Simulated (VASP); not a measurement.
# Cr (Im-3m) in VASP: a series of runs

Runs on Cr. Level: PBEsol. Tasks: single point, relaxation of cell and atoms.

All numbers are computed with VASP 6.6.1; they aren't measurements. Logs are shortened: lines on timing, memory, paths and dates and some standing lists are left out, and cuts for length are marked.

## (1) The cell of the first run

It takes space group Im-3m (No. 229, cubic). The conventional cell has a = 2.814 Å, b = 2.814 Å, c = 2.814 Å, α = 90.00°, β = 90.00°, γ = 90.00°. Cr (site symmetry m-3m) has 14 Cr at 2.44 to 2.81 Å within 3.2 Å.

## (2) Single point, PBEsol

INCAR reads:

```
SYSTEM = Cr
PREC = Accurate
ENCUT = 520
EDIFF = 1E-6
ISMEAR = 0
SIGMA = 0.1
LREAL = .False.
LASPH = .True.
NELM = 100
ALGO = Normal
ISIF = 2
LWAVE = .False.
LCHARG = .False.
GGA = PS
NBANDS = 12
```

KPOINTS reads:

```
Automatic mesh
0
Gamma
  20 20 20
  0 0 0
```

POSCAR reads:

```
Cr
1.0
   -1.4070850368      1.4070850368      1.4070850368
    1.4070850368     -1.4070850368      1.4070850368
    1.4070850368      1.4070850368     -1.4070850368
Cr
1
Direct
    0.0000000000      0.0000000000      0.0000000000
```

Potentials or basis: VASP PAW PBE potentials, release 64 (Cr_pv).

Command:

```bash
$ cat potpaw_PBE.64/Cr_pv/POTCAR > POTCAR
$ mpirun -np 1 vasp_std > vasp.out
```

OUTCAR:

```text
SYSTEM = Cr
   PREC = Accurate
   ENCUT = 520
   EDIFF = 1E-6
   ISMEAR = 0
   LREAL = .False.
   LASPH = .True.
   NELM = 100
   ISIF = 2
   GGA = PS

 ion  position               nearest neighbor table
   1  0.000  0.000  0.000-

  LATTYP: Found a body centered cubic cell.
 ALAT       =     2.8141700736

  Lattice vectors:

 A1 = (  -1.4070850368,   1.4070850368,   1.4070850368)
 A2 = (   1.4070850368,  -1.4070850368,   1.4070850368)
 A3 = (   1.4070850368,   1.4070850368,  -1.4070850368)

Analysis of symmetry for initial positions (statically):
=====================================================================
 Subroutine PRICEL returns:
 Original cell was already a primitive cell.

 Routine SETGRP: Setting up the symmetry group for a
 body centered cubic supercell.

 Subroutine GETGRP returns: Found 48 space group operations
 (whereof 48 operations were pure point group operations)
 out of a pool of 48 trial point group operations.

The static configuration has the point symmetry O_h .

Analysis of symmetry for dynamics (positions and initial velocities):
=====================================================================
 Subroutine PRICEL returns:
 Original cell was already a primitive cell.

 Routine SETGRP: Setting up the symmetry group for a
 body centered cubic supercell.

 Subroutine GETGRP returns: Found 48 space group operations
 (whereof 48 operations were pure point group operations)
 out of a pool of 48 trial point group operations.

The dynamic configuration has the point symmetry O_h .

 Subroutine INISYM returns: Found 48 space group operations
 (whereof 48 operations are pure point group operations),
 and found     1 'primitive' translations

----------------------------------------------------------------------------------------

                                     Primitive cell

  volume of cell :      11.1435

  direct lattice vectors                    reciprocal lattice vectors
    -1.407085037  1.407085037  1.407085037     0.000000000  0.355344551  0.355344551
     1.407085037 -1.407085037  1.407085037     0.355344551  0.000000000  0.355344551
     1.407085037  1.407085037 -1.407085037     0.355344551  0.355344551  0.000000000

  length of vectors
     2.437142774  2.437142774  2.437142774     0.502533083  0.502533083  0.502533083

  position of ions in fractional coordinates (direct lattice)
     0.000000000  0.000000000  0.000000000

  ion indices of the primitive-cell ions
   primitive index   ion index
                 1           1

----------------------------------------------------------------------------------------

 KPOINTS: Automatic mesh

Automatic generation of k-mesh.
 Grid dimensions read from file:
 generate k-points for:   20   20   20

 Generating k-lattice:

  Cartesian coordinates                     Fractional coordinates (reciprocal lattice)
     0.000000000  0.017767228  0.017767228     0.050000000  0.000000000  0.000000000
     0.017767228  0.000000000  0.017767228     0.000000000  0.050000000  0.000000000
     0.017767228  0.017767228  0.000000000     0.000000000  0.000000000  0.050000000

  Length of vectors
     0.025126654  0.025126654  0.025126654

  Shift w.r.t. Gamma in fractional coordinates (k-lattice)
     0.000000000  0.000000000  0.000000000

 Subroutine IBZKPT returns following result:
 ===========================================

 Found    256 irreducible k-points:

 Following reciprocal coordinates:
            Coordinates               Weight
  0.000000  0.000000  0.000000      1.000000
  0.050000  0.000000  0.000000     12.000000
  0.100000  0.000000  0.000000     12.000000
  0.150000  0.000000  0.000000     12.000000
  0.200000  0.000000  0.000000     12.000000
  0.250000  0.000000  0.000000     12.000000
[... 16 lines left out ...]
  0.200000  0.100000  0.000000     48.000000
  0.250000  0.100000  0.000000     48.000000
 [... further k-points ...]
   k-points           NKPTS =    256   k-points in BZ     NKDIM =    256   number of bands    NBANDS=     12
   number of dos      NEDOS =    301   number of ions     NIONS =      1
   total plane-waves  NPLWV =   5832
   dimension x,y,z NGX =    18 NGY =   18 NGZ =   18
   dimension x,y,z NGXF=    36 NGYF=   36 NGZF=   36
   ions per type =               1
   NGX,Y,Z   is equivalent  to a cutoff of  12.28, 12.28, 12.28 a.u.
   NGXF,Y,Z  is equivalent  to a cutoff of  24.56, 24.56, 24.56 a.u.
 SYSTEM =  Cr
   PREC   = accura    normal or accurate (medium, high low for compatibility)
   ISTART =      0    job   : 0-new  1-cont  2-samecut
   ICHARG =      2    charge: 1-file 2-atom 10-const
   ISPIN  =      1    spin polarized calculation?
   LNONCOLLINEAR =      F non collinear calculations
   LSORBIT =      F    spin-orbit coupling
   LASPH  =      T    aspherical Exc in radial PAW
   ENCUT  =  520.0 eV  38.22 Ry    6.18 a.u.   4.53  4.53  4.53*2*pi/ulx,y,z
   NELM   =    100;   NELMIN=  2; NELMDL= -5     # of ELM steps
   EDIFF  = 0.1E-05   stopping-criterion for ELM
   LREAL  =      F    real-space projection
   EDIFFG = 0.1E-04   stopping-criterion for IOM
   NSW    =      0    number of steps for IOM
   IBRION =     -1    ionic relax: 0-MD 1-quasi-New 2-CG
   NFREE  =      0    steps in history (QN), initial steepest desc. (CG)
   ISIF   =      2    stress and relaxation
   ISYM   =      2    0-nonsym 1-usesym 2-fastsym
   POTIM  = 0.5000    time-step for ionic-motion
   TEBEG  =    0.0;   TEEND  =   0.0 temperature during run
   PSTRESS=    0.0 pullay stress
   NELECT =      12.0000    total number of electrons
   NUPDOWN=      -1.0000    fix difference up-down
   EMIN   =  10.00;   EMAX   =-10.00  energy-range for DOS
   EFERMI =   0.00;   METHOD = LEGACY
   ISMEAR =     0;   SIGMA  =   0.10  broadening in eV -4-tet -1-fermi 0-gaus
   EFERMI_NEDOS =   21; number of points for ismear=-14 and -15
   IALGO  =     38    algorithm
   IMIX   =      4    mixing-type and parameters
     AMIX     =   0.40;   BMIX     =  1.00
     AMIX_MAG =   1.60;   BMIX_MAG =  1.00
  volume/ion in A,a.u.               =      11.14        75.20
  Fermi-wavevector in a.u.,A,eV,Ry     =   1.678011  3.170982 38.310227  2.815722
  Thomas-Fermi vector in A             =   2.762176
   LORBIT       =      0    0 simple, 1 ext, 2 COOP (PROOUT), +10 PAW based schemes
   GGA     = PS    functional components
   LHFCALC =     F    Hartree Fock is set to
   AEXX    =    0.0000 exact exchange contribution
   IVDW    =     0    specifies the selected vdW correction
   LEPSILON=     F    determine dielectric tensor
   LRPA    =     F    only Hartree local field effects (RPA)
 non-spin polarized calculation
 Gauss-broadening in eV      SIGMA  =   0.10
  energy-cutoff  :      520.00
  volume of cell :       11.14
 maximum number of plane-waves:       321
   NGX =  9   NGY =  9   NGZ =  9

 number of electron      12.0000013 magnetization

 Free energy of the ion-electron system (eV)
  ---------------------------------------------------
  ext. energy  EPLUGINS =         0.00000000
  ---------------------------------------------------
  free energy    TOTEN  =       -10.24554771 eV

  energy without entropy =      -10.24229284  energy(sigma->0) =      -10.24392027

 E-fermi :  11.3614     XC(G=0): -14.0460

 val. band max:       11.3573336791   @ k =   0.1000   0.0500   0.0500
 cond. band min:      11.3776609428   @ k =   0.4500   0.1000   0.0000
 fundamental gap:      0.0203272637
 Fermi energy:        11.3613539415

 k-point     1 :       0.0000    0.0000    0.0000
  band No.  band energies     occupation
      1     -31.1864      2.00000
      2     -31.1864      2.00000
      3     -31.1864      2.00000
      4       3.3320      2.00000
      5      10.3871      2.00000
      6      10.3871      2.00000
      7      10.3871      2.00000
      8      12.5109      0.00000
      9      12.5109      0.00000
     10      18.4523      0.00000
     11      33.9110      0.00000
     12      33.9110      0.00000

 k-point     2 :       0.0500    0.0000    0.0000
  band No.  band energies     occupation
      1     -31.2131      2.00000
      2     -31.1945      2.00000
      3     -31.1866      2.00000
      4       3.4462      2.00000
      5      10.3416      2.00000
      6      10.3800      2.00000
      7      10.4658      2.00000
      8      12.4587      0.00000
      9      12.5139      0.00000
     10      18.4522      0.00000
     11      33.6719      0.00000
     12      33.8884      0.00000

 k-point     3 :       0.1000    0.0000    0.0000
  band No.  band energies     occupation
      1     -31.2903      2.00000
      2     -31.2179      2.00000
      3     -31.1871      2.00000
      4       3.7803      2.00000
      5      10.2115      2.00000
      6      10.3478      2.00000
      7      10.6980      2.00000
      8      12.3307      0.00000
      9      12.5244      0.00000
     10      18.4522      0.00000
     11      32.9735      0.00000
     12      33.7500      0.00000
[... 286 lines left out ...]
 k-point    23 :       0.2000    0.1000    0.0000
  band No.  band energies     occupation
      1     -31.7486      2.00000
      2     -31.3536      2.00000
      3     -31.2235      2.00000
      4       5.9671      2.00000
      5       9.5188      2.00000
      6       9.7910      2.00000
      7      12.0245      0.00000
      8      12.4840      0.00000
      9      12.7787      0.00000
     10      18.4519      0.00000
     11      28.6936      0.00000
     12      30.7585      0.00000

 k-point    24 :       0.2500    0.1000    0.0000
  band No.  band energies     occupation
      1     -31.8881      2.00000
      2     -31.4113      2.00000
      3     -31.2263      2.00000
      4       6.5694      2.00000
      5       9.2773      2.00000
      6       9.8427      2.00000
      7      12.1275      0.00000
      8      12.8163      0.00000
      9      13.2052      0.00000
     10      18.4518      0.00000
     11      26.8760      0.00000
     12      29.9040      0.00000

 [... further k-points ...]

------------------------ aborting loop because EDIFF is reached ----------------------------------------

  FORCE on cell =-STRESS in cart. coord.  units (eV):
  Direction    XX          YY          ZZ          XY          YZ          ZX
  --------------------------------------------------------------------------------------
  -------------------------------------------------------------------------------------
  Total       -0.0401780     -0.0401780     -0.0401780      0.0000000      0.0000000      0.0000000
  in kB       -5.7766795     -5.7766795     -5.7766795      0.0000000      0.0000000      0.0000000
  external PRESSURE =      -5.7766795 kB  Pullay stress =       0.0000000 kB

 VOLUME and BASIS-vectors are now :
 -----------------------------------------------------------------------------
  energy-cutoff  :      520.00
  volume of cell :       11.14
      direct lattice vectors                 reciprocal lattice vectors
    -1.407085037  1.407085037  1.407085037     0.000000000  0.355344551  0.355344551
     1.407085037 -1.407085037  1.407085037     0.355344551  0.000000000  0.355344551
     1.407085037  1.407085037 -1.407085037     0.355344551  0.355344551  0.000000000

 POSITION                                       TOTAL-FORCE (eV/Angst)
 -----------------------------------------------------------------------------------
      0.00000      0.00000      0.00000         0.000000     -0.000000      0.000000
 -----------------------------------------------------------------------------------
    total drift:                                0.000000      0.000000      0.000000

  FREE ENERGIE OF THE ION-ELECTRON SYSTEM (eV)
  ---------------------------------------------------
  free  energy   TOTEN  =       -10.2455477099 eV

  energy  without entropy=      -10.2422928361  energy(sigma->0) =      -10.24392027
```

Run time: 10 s. Hardware: 1 thread of Intel Xeon 6975P-C (Granite Rapids), shared host; peak memory 0.14 GiB.

Results:

- Free energy: -10.2455 eV
- Pressure: -0.6 GPa
- Band gap on the k mesh: zero (band 6 reaches 13.94 eV, above the bottom of band 7 at 10.39 eV)

Caveat: the PAW data sets were made with another functional, which shifts forces and pressure a little; the run has no spin polarisation. Spin polarisation is off, so any magnetic state and its effect on volume and gap are missing.

(Part 1 of 2 ends here.)
